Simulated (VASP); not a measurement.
Here is a VASP 6.6.1 calculation.

File INCAR:

```
ALGO = Normal
EDIFF = 1E-6
ENCUT = 500
GGA = PS
GGA_COMPAT = F
ISIF = 2
ISMEAR = 0
LASPH = T
LCHARG = F
LREAL = F
LWAVE = F
NBANDS = 16
NELM = 120
PREC = Accurate
SIGMA = 0.01
```

The input KPOINTS:

```
k-points
0
Gamma
  4 4 4
```

POSCAR

```
InP
1.0
    0.0255965325      2.9353927717      2.9097962392
    2.9353927717      0.0255965325      2.9097962392
    2.9609893042      2.9609893042      0.0000000000
In P
1 1
Direct
    0.0015400230      0.0015400230     -0.0015400230
    0.2484599770      0.2484599770      0.2515400230
```

Potentials or basis: VASP PAW PBE potentials, release 64 (In_d, P).

Launch:

```sh
$ cat potpaw_PBE.64/In_d/POTCAR potpaw_PBE.64/P/POTCAR > POTCAR
$ mpirun -np 1 vasp_std > vasp.out
```

Question: Predict the largest force.

Answer: 0.004 eV/Å.

Question: What does it give for the band gap on the k mesh?

Answer: 0.57 eV, direct.

Stress tensor (GPa, compression positive):
```
 0.94 -0.74  0.00
-0.74  0.94  0.00
 0.00  0.00  1.29
```

Caveat: the k points lie up to 0.47 Å⁻¹ apart; the PAW data sets were made with another functional, which shifts forces and pressure a little; spin-orbit coupling is left out, which moves the levels of the heavy elements.

The PBEsol single point behind this (2 atoms in its input) took 16 s (wall time) on one MPI rank of AMD EPYC 9R45 (Zen 5). The host was shared with other jobs.
